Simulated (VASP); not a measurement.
Cu:

```
Cu
1.0
     0.00000    1.80750    1.80750
     1.80750    0.00000    1.80750
     1.80750    1.80750    0.00000
Cu
1
Cartesian
  0.0000 0.0000 0.0000
```

* Program: VASP 6.6.1
* Task: relaxation of cell and atoms
* Functional: r2SCAN
* Dispersion: D4
* Potentials or basis: VASP PAW PBE potentials, release 64 (Cu)
* Cutoff: 660 eV
* k mesh: 14 × 14 × 14
* Occupations: methfessel-paxton, width 0.1 eV
* Spin: no spin polarisation

At the start: pressure -6.5 GPa; volume 11.81 Å³/atom.

How do energy, volume and symmetry change on relaxing?

Over 3 steps the energy falls by 10.1 meV/atom and the volume is 11.33 Å³/atom (-4.1 %); space group Fm-3m (No. 225, to 0.1 Å) before and after.

The path:
| step | energy change (eV) | largest force (eV/Å) | pressure (GPa) | volume (Å³) |
| --- | --- | --- | --- | --- |
| 1 | 0.0000 | 0.0000 | -6.47 | 11.81 |
| 2 | -0.0053 | 0.0000 | 4.94 | 11.01 |
| 3 | -0.0101 | 0.0000 | -0.04 | 11.33 |

Final structure:
```
CELL_PARAMETERS angstrom
0.00000 1.78260 1.78260
1.78260 0.00000 1.78260
1.78260 1.78260 0.00000
ATOMIC_POSITIONS crystal
Cu 0.00000 0.00000 0.00000
```

Caveat: the PAW data sets were made with another functional, which shifts forces and pressure a little.

Run time: the r2SCAN+D4 cell relaxation behind this took 4 min (wall time) on one MPI rank of Intel Xeon 8259CL. Command: `mpirun -np 1 vasp_std > vasp.out`. The host was shared with other jobs.
